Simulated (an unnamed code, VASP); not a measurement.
One calculation of Te2Mo, two programs

The input POSCAR:

```
Te2Mo
1.0
    3.5602328140      0.0000000000      0.0000000000
   -1.7801164070      3.0832520603      0.0000000000
    0.0000000000      0.0000000000     17.5240578200
Te Mo
2 1
Direct
    0.3302759528      0.6605519055      0.8987923343
    0.3302759528      0.6605519055      0.1030814343
    0.0000000000      0.0000000000      0.0000000000
```

File INCAR.step1:

```
PREC     = Accurate       # precision mode
ENCUT    = 520            # plane-wave cutoff, eV
ISMEAR   = 0              # smearing method
SIGMA    = 0.05           # smearing width, eV
LREAL    = F              # projectors in reciprocal space
LASPH    = T              # aspherical terms in the spheres
NELM     = 80             # most SCF steps
NBANDS   = 20             # bands
GGA      = PE             # functional
ALGO     = Normal         # electronic algorithm
EDIFF    = 1E-4           # SCF threshold, eV
LWAVE    = T              # write WAVECAR
LCHARG   = F              # write CHGCAR
```

File INCAR.step2:

```
PREC     = Accurate       # precision mode
ENCUT    = 520            # plane-wave cutoff, eV
EDIFF    = 1E-6           # SCF threshold, eV
ISMEAR   = 0              # smearing method
SIGMA    = 0.05           # smearing width, eV
LREAL    = F              # projectors in reciprocal space
LASPH    = T              # aspherical terms in the spheres
NELM     = 80             # most SCF steps
ALGO     = Normal         # electronic algorithm
ISIF     = 2              # what is computed and relaxed
LWAVE    = F              # write WAVECAR
LCHARG   = F              # write CHGCAR
METAGGA  = R2SCAN         # meta-GGA
LMIXTAU  = T            
NBANDS   = 20             # bands
ISTART   = 1
```

KPOINTS

```
Automatic mesh
0
Gamma
  12 12 2
```

Input for the unnamed code:

```yaml
crystal:
  lattice:
    - [3.560232814, 0.0, 0.0]
    - [-1.780116407, 3.0832520603, 0.0]
    - [0.0, 0.0, 17.52405782]
  atoms:
    - { symbol: Te, position: [0.3302759528, 0.6605519055, 0.8987923343] }
    - { symbol: Te, position: [0.3302759528, 0.6605519055, 0.1030814343] }
    - { symbol: Mo, position: [0.0, 0.0, 0.0] }
basis:
  ecutwfc: 500
kpoints:
  mp_grid: { grid: [12, 12, 2] }
hamiltonian:
  xc: r2scan
scf:
  occupations: { method: gaussian, width: 0.05 }
output:
  forces: true
  stress: true
  eigenvalues: true
```

Change from the starting cell: all Te atoms moved +0.025 Å, as atom 1 towards its neighbour atom 3 (Mo) at 2.726 Å.

Alike in both runs: task single point; functional r2SCAN; k mesh 12 × 12 × 2; occupations gaussian, width 0.05 eV; no spin polarisation.

```csv
,VASP,unnamed code
version,VASP 6.6.1,unnamed code
potentials or method,"VASP PAW PBE potentials, release 64 (Te, Mo_sv)","scalar-relativistic, plane waves, PAW"
plane-wave cutoff (eV),520,500
valence electrons in the cell,26,46
```

```csv
,VASP,unnamed code,unnamed code less VASP
gap on the k mesh at the Fermi level (eV),1.13,1.12,-0.002
least direct gap on the mesh (eV),1.13,1.12,-0.002
rms of the force components (eV/Å),0.185,0.185,-0.0006
```

VASP's potentials were made for PBE, not for r2SCAN. Atom by atom the forces differ by 0.013 eV/Å (rms over components). VASP's potentials hold 26 valence electrons a cell and the unnamed code's 46, so a difference there can come from the potentials and not from the codes.

Spin-orbit coupling is off throughout.

How long it took:

- unnamed code: 32 s of wall time on 1 thread of an Intel Xeon 6975P-C (Granite Rapids), started by `dft run input.yaml --threads 1 --pin off --max-ram 2560MiB --backend cpu --events-out ev --progress --plain --runs-dir out`.

Each time is that of a single run on a host shared with other jobs, which can slow it. A time includes anything else that the run computed. The unnamed code was a development build. These times show the scale of the cost.
